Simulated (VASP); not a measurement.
# LiPS3 (P1) in VASP: single point with r2SCAN

Aim: the single point of LiPS3 with r2SCAN.

Program: VASP 6.6.1. These are calculated values, not measurements. Logs are shortened: lines on timing, memory, paths and dates and some standing lists are left out, and cuts for length are marked.

## 1. The cell of the first run

The typed cell holds 10 atoms: a = 6.495 Å, b = 6.434 Å, c = 6.588 Å, α = 60.89°, β = 59.22°, γ = 64.19°.

## 2. Single point, r2SCAN

The input, POSCAR:

```
LiPS3
1.0
    5.4940389100      3.4625496200     -0.1207175600
    5.4585008500     -3.4061733800     -0.0255920400
    3.8099661400      0.0913036900     -5.3740972000
Li P S
2 2 6
Direct
    0.2588450000      0.7407360000      0.0025440000
    0.7403920000      0.2936390000      0.9925860000
    0.1047330000      0.1902490000      0.4080380000
    0.8360210000      0.8410460000      0.5907320000
    0.7601450000      0.2018390000      0.5177450000
    0.2085910000      0.7511830000      0.5140440000
    0.1809520000      0.2344740000      0.6370300000
    0.8209210000      0.7714630000      0.3209350000
    0.3388090000      0.3200750000      0.0782240000
    0.6653270000      0.7021880000      0.9458930000
```

The input, INCAR.step1:

```
SYSTEM = LiPS3
  ALGO = Normal
  EDIFF = 1E-4
  ENCUT = 520
  GGA = PE
  ISMEAR = -5
  LASPH = .TRUE.
  LCHARG = .FALSE.
  LREAL = .FALSE.
  LWAVE = .TRUE.
  NELM = 100
  PREC = Accurate
  SIGMA = 0.0267
```

The input, INCAR.step2:

```
SYSTEM = LiPS3
  ALGO = Normal
  EDIFF = 1E-6
  ENCUT = 520
  ISIF = 2
  ISMEAR = 1
  ISTART = 1
  LASPH = .TRUE.
  LCHARG = .FALSE.
  LMIXTAU = .TRUE.
  LORBIT = 11
  LREAL = .FALSE.
  LWAVE = .FALSE.
  METAGGA = R2SCAN
  NELM = 100
  PREC = Accurate
  SIGMA = 0.0267
```

The input, KPOINTS:

```
Automatic mesh
0
Gamma
  4 4 4
  0 0.5 0
```

Potentials or basis: VASP PAW PBE potentials, release 64 (Li_sv, P, S).

Command:

```sh
$ cat potpaw_PBE.64/Li_sv/POTCAR potpaw_PBE.64/P/POTCAR potpaw_PBE.64/S/POTCAR > POTCAR
$ cp INCAR.step1 INCAR
$ mpirun -np 1 vasp_std > vasp.out
$ cp INCAR.step2 INCAR
$ mpirun -np 1 vasp_std > vasp.out
```

OUTCAR:

```text
SYSTEM = LiPS3
   EDIFF = 1E-6
   ENCUT = 520
   ISIF = 2
   ISMEAR = 1
   ISTART = 1
   LASPH = .TRUE.
   LORBIT = 11
   LREAL = .FALSE.
   METAGGA = R2SCAN
   NELM = 100
   PREC = Accurate

 ion  position               nearest neighbor table
   1  0.259  0.741  0.003-   9 2.36  10 2.38   8 2.52
   2  0.740  0.294  0.993-   9 2.31  10 2.34   7 2.62
   3  0.105  0.190  0.408-   9 1.92   5 1.95   7 1.98   6 2.41   4 2.86
   4  0.836  0.841  0.591-  10 1.92   5 2.01   6 2.06   8 2.09   3 2.86
   5  0.760  0.202  0.518-   3 1.95   4 2.01
   6  0.209  0.751  0.514-   4 2.06   3 2.41
   7  0.181  0.234  0.637-   3 1.98   2 2.62
   8  0.821  0.771  0.321-   4 2.09   1 2.52
   9  0.339  0.320  0.078-   3 1.92   2 2.31   1 2.36
  10  0.665  0.702  0.946-   4 1.92   2 2.34   1 2.38

  LATTYP: Found a triclinic cell.
 ALAT       =     6.4341202644
 B/A-ratio  =     1.3756975271
 C/A-ratio  =     1.0676632255
 COS(alpha) =     0.0079495750
 COS(beta)  =     0.5248904351
 COS(gamma) =     0.6843238533

  Lattice vectors:

 A1 = (   5.4585008500,  -3.4061733800,  -0.0255920400)
 A2 = (   7.1425736200,  -0.0349274500,   5.2277876000)
 A3 = (  -0.0355380600,  -6.8687230000,   0.0951255200)

Analysis of symmetry for initial positions (statically):
=====================================================================
 Subroutine PRICEL returns:
 Original cell was already a primitive cell.

 Routine SETGRP: Setting up the symmetry group for a
 triclinic supercell.

 Subroutine GETGRP returns: Found  1 space group operations
 (whereof  1 operations were pure point group operations)
 out of a pool of  2 trial point group operations.

The static configuration has the point symmetry C_1 .

Analysis of symmetry for dynamics (positions and initial velocities):
=====================================================================
 Subroutine PRICEL returns:
 Original cell was already a primitive cell.

 Routine SETGRP: Setting up the symmetry group for a
 triclinic supercell.

 Subroutine GETGRP returns: Found  1 space group operations
 (whereof  1 operations were pure point group operations)
 out of a pool of  2 trial point group operations.

The dynamic configuration has the point symmetry C_1 .

 Subroutine INISYM returns: Found  1 space group operations
 (whereof  1 operations are pure point group operations),
 and found     1 'primitive' translations

----------------------------------------------------------------------------------------

                                     Primitive cell

  volume of cell :     200.1896

  direct lattice vectors                    reciprocal lattice vectors
     5.494038910  3.462549620 -0.120717560     0.091450505  0.146046567  0.067315105
     5.458500850 -3.406173380 -0.025592040     0.092897197 -0.145190178  0.063392745
     3.809966140  0.091303690 -5.374097200    -0.002496626 -0.002589211 -0.187891738

  length of vectors
     6.495251046  6.434120264  6.588254630     0.184997616  0.183653797  0.187926162

  position of ions in fractional coordinates (direct lattice)
     0.258845000  0.740736000  0.002544000
     0.740392000  0.293639000  0.992586000
     0.104733000  0.190249000  0.408038000
     0.836021000  0.841046000  0.590732000
     0.760145000  0.201839000  0.517745000
     0.208591000  0.751183000  0.514044000
     0.180952000  0.234474000  0.637030000
     0.820921000  0.771463000  0.320935000
     0.338809000  0.320075000  0.078224000
     0.665327000  0.702188000  0.945893000

  ion indices of the primitive-cell ions
   primitive index   ion index
                 1           1
                 2           2
                 3           3
                 4           4
                 5           5
                 6           6
                 7           7
                 8           8
                 9           9
                10          10

----------------------------------------------------------------------------------------

 KPOINTS: Automatic mesh

Automatic generation of k-mesh.
 Grid dimensions read from file:
 generate k-points for:    4    4    4

 Generating k-lattice:

  Cartesian coordinates                     Fractional coordinates (reciprocal lattice)
     0.022862626  0.036511642  0.016828776     0.250000000  0.000000000  0.000000000
     0.023224299 -0.036297545  0.015848186    -0.000000000  0.250000000  0.000000000
    -0.000624156 -0.000647303 -0.046972935     0.000000000  0.000000000  0.250000000

  Length of vectors
     0.046249404  0.045913449  0.046981541

  Shift w.r.t. Gamma in fractional coordinates (k-lattice)
     0.000000000  0.500000000  0.000000000

 Subroutine IBZKPT returns following result:
 ===========================================

 Found     32 irreducible k-points:

 Following reciprocal coordinates:
            Coordinates               Weight
  0.000000  0.125000  0.000000      2.000000
  0.250000  0.125000  0.000000      2.000000
  0.500000  0.125000  0.000000      2.000000
 -0.250000  0.125000 -0.000000      2.000000
 -0.000000  0.375000  0.000000      2.000000
  0.250000  0.375000  0.000000      2.000000
[... 16 lines left out ...]
  0.500000 -0.125000  0.250000      2.000000
 -0.250000 -0.125000  0.250000      2.000000
 [... further k-points ...]
   k-points           NKPTS =     32   k-points in BZ     NKDIM =     32   number of bands    NBANDS=     32
   number of dos      NEDOS =    301   number of ions     NIONS =     10
   total plane-waves  NPLWV = 115200
   dimension x,y,z NGX =    48 NGY =   48 NGZ =   50
   dimension x,y,z NGXF=    96 NGYF=   96 NGZF=  100
   ions per type =               2   2   6
   NGX,Y,Z   is equivalent  to a cutoff of  12.29, 12.40, 12.62 a.u.
   NGXF,Y,Z  is equivalent  to a cutoff of  24.57, 24.80, 25.23 a.u.
 SYSTEM =  LiPS3
   PREC   = accura    normal or accurate (medium, high low for compatibility)
   ISTART =      1    job   : 0-new  1-cont  2-samecut
   ICHARG =      0    charge: 1-file 2-atom 10-const
   ISPIN  =      1    spin polarized calculation?
   LNONCOLLINEAR =      F non collinear calculations
   LSORBIT =      F    spin-orbit coupling
   LASPH  =      T    aspherical Exc in radial PAW
   ENCUT  =  520.0 eV  38.22 Ry    6.18 a.u.  12.08 11.96 12.25*2*pi/ulx,y,z
   NELM   =    100;   NELMIN=  2; NELMDL=  0     # of ELM steps
   EDIFF  = 0.1E-05   stopping-criterion for ELM
   LREAL  =      F    real-space projection
   EDIFFG = 0.1E-04   stopping-criterion for IOM
   NSW    =      0    number of steps for IOM
   IBRION =     -1    ionic relax: 0-MD 1-quasi-New 2-CG
   NFREE  =      0    steps in history (QN), initial steepest desc. (CG)
   ISIF   =      2    stress and relaxation
   ISYM   =      2    0-nonsym 1-usesym 2-fastsym
   POTIM  = 0.5000    time-step for ionic-motion
   TEBEG  =    0.0;   TEEND  =   0.0 temperature during run
   PSTRESS=    0.0 pullay stress
   NELECT =      52.0000    total number of electrons
   NUPDOWN=      -1.0000    fix difference up-down
   EMIN   =  10.00;   EMAX   =-10.00  energy-range for DOS
   EFERMI =   0.00;   METHOD = LEGACY
   ISMEAR =     1;   SIGMA  =   0.03  broadening in eV -4-tet -1-fermi 0-gaus
   EFERMI_NEDOS =   21; number of points for ismear=-14 and -15
   IALGO  =     38    algorithm
   IMIX   =      4    mixing-type and parameters
     AMIX     =   0.40;   BMIX     =  1.00
     AMIX_MAG =   1.60;   BMIX_MAG =  1.00
  volume/ion in A,a.u.               =      20.02       135.09
  Fermi-wavevector in a.u.,A,eV,Ry     =   1.044549  1.973911 14.845075  1.091082
  Thomas-Fermi vector in A             =   2.179306
   LORBIT       =     11    0 simple, 1 ext, 2 COOP (PROOUT), +10 PAW based schemes
   METAGGA = R2SCAN    functional components
   LHFCALC =     F    Hartree Fock is set to
   AEXX    =    0.0000 exact exchange contribution
   IVDW    =     0    specifies the selected vdW correction
   LEPSILON=     F    determine dielectric tensor
   LRPA    =     F    only Hartree local field effects (RPA)
 non-spin polarized calculation
 Methfessel and Paxton  Order N= 1 SIGMA  =   0.03
  energy-cutoff  :      520.00
  volume of cell :      200.19
 maximum number of plane-waves:      5415
   NGX = 25   NGY = 23   NGZ = 25

 number of electron      52.0000000 magnetization

 Free energy of the ion-electron system (eV)
  ---------------------------------------------------
  ext. energy  EPLUGINS =         0.00000000
  ---------------------------------------------------
  free energy    TOTEN  =       -76.01606823 eV

  energy without entropy =      -76.01633181  energy(sigma->0) =      -76.01615609

 E-fermi :   2.9591     XC(G=0):  -9.2620

 val. band max:        2.9444314543   @ k =   0.2500   0.1250   0.2500
 cond. band min:       4.6737200565   @ k =   0.5000   0.1250   0.0000
 fundamental gap:      1.7292886022
 Fermi energy:         2.9591184696

 k-point     1 :       0.0000    0.1250    0.0000
  band No.  band energies     occupation
      1     -43.7834      2.00000
      2     -43.5280      2.00000
      3     -14.8146      2.00000
      4     -12.4677      2.00000
      5     -11.2783      2.00000
      6     -10.2499      2.00000
[... 24 lines left out ...]
     31       7.5710      0.00000
     32       7.8542      0.00000

 k-point     2 :       0.2500    0.1250    0.0000
  band No.  band energies     occupation
      1     -43.7834      2.00000
      2     -43.5280      2.00000
      3     -14.7872      2.00000
      4     -12.5309      2.00000
      5     -11.2561      2.00000
      6     -10.2606      2.00000
[... 762 lines left out ...]
 k-point    24 :      -0.2500   -0.1250    0.2500
  band No.  band energies     occupation
      1     -43.7834      2.00000
      2     -43.5280      2.00000
      3     -14.7621      2.00000
      4     -12.5491      2.00000
      5     -11.2617      2.00000
      6     -10.3151      2.00000
[... 24 lines left out ...]
     31       7.6925      0.00000
     32       8.2736      0.00000

 [... further k-points ...]
[... 5 lines left out ...]
  --------------------------------------------------------------------------------------
  -------------------------------------------------------------------------------------
  Total        6.7017685      6.0440302      6.9227556      2.4853905      0.8494383      3.4100490
  in kB       53.6362503     48.3721744     55.4048759     19.8913206      6.7983076     27.2916385
  external PRESSURE =      52.4711002 kB  Pullay stress =       0.0000000 kB

 VOLUME and BASIS-vectors are now :
 -----------------------------------------------------------------------------
  energy-cutoff  :      520.00
  volume of cell :      200.19
      direct lattice vectors                 reciprocal lattice vectors
     5.494038910  3.462549620 -0.120717560     0.091450505  0.146046567  0.067315105
     5.458500850 -3.406173380 -0.025592040     0.092897197 -0.145190178  0.063392745
     3.809966140  0.091303690 -5.374097200    -0.002496626 -0.002589211 -0.187891738

 POSITION                                       TOTAL-FORCE (eV/Angst)
 -----------------------------------------------------------------------------------
      5.47511     -1.62658     -0.06388        -0.001801     -0.586699      0.021137
      9.45229      1.65409     -5.43115         0.067527      0.786529     -0.104204
      3.16849     -0.24812     -2.21035         1.913605      4.028943     -1.037571
     11.43465      0.08395     -3.29710        -1.819903      2.594457      2.042451
      7.25060      1.99181     -2.87934        -0.512706     -4.018160      0.462071
      7.20483     -1.78947     -2.80693         1.355288     -0.971521      0.651553
      4.70110     -0.11394     -3.45131        -0.053362     -0.128068     -1.446027
      9.94395      0.24405     -1.84358         0.695031     -0.998351     -0.968521
      3.90659      0.09005     -0.46947        -1.167412     -0.312506      1.908920
     11.09205     -0.00168     -5.18161        -0.476268     -0.394625     -1.529811
 -----------------------------------------------------------------------------------
    total drift:                                0.002525     -0.057696      0.001489

  FREE ENERGIE OF THE ION-ELECTRON SYSTEM (eV)
  ---------------------------------------------------
  free  energy   TOTEN  =       -76.0160682264 eV

  energy  without entropy=      -76.0163318109  energy(sigma->0) =      -76.01615609

 total charge

# of ion       s       p       d       tot
------------------------------------------
    1        2.011   0.015   0.000   2.026
    2        2.012   0.015   0.000   2.027
    3        0.972   1.436   0.000   2.408
    4        0.971   1.438   0.000   2.409
    5        1.360   2.470   0.000   3.830
    6        1.367   2.332   0.000   3.699
    7        1.342   2.431   0.000   3.773
    8        1.343   2.383   0.000   3.726
    9        1.332   2.511   0.000   3.843
   10        1.341   2.499   0.000   3.840
--------------------------------------------------
tot         14.051  17.529   0.000  31.580
```

It took 13 min on 1 thread of Intel Xeon Platinum 8488C (Sapphire Rapids), shared host; peak memory 0.45 GiB.

What came out:

* Free energy: -76.0161 eV
* Largest force: 4.579 eV/Å
* Band gap on the k mesh: 1.73 eV (least direct gap 1.78 eV)
* Valence electrons inside the program's atomic spheres: Li 2.03; P 2.41; S 3.83, 3.70, 3.77, 3.73, 3.84 (each value once)

Forces in eV/Å, atoms in the order of the input:
```
Li  -0.002 -0.587  0.021
Li   0.068  0.787 -0.104
P    1.914  4.029 -1.038
P   -1.820  2.594  2.042
S   -0.513 -4.018  0.462
S    1.355 -0.972  0.652
S   -0.053 -0.128 -1.446
S    0.695 -0.998 -0.969
S   -1.167 -0.313  1.909
S   -0.476 -0.395 -1.530
```

Caveat: the cutoff is under 1.25 times the usual one of these potentials, so pressure, stress and relaxed cells hold a basis-set (Pulay) error; the PAW data sets were made with another functional, which shifts forces and pressure a little; a shifted mesh leaves out Γ, where band edges can lie. A k mesh can miss the band edges.
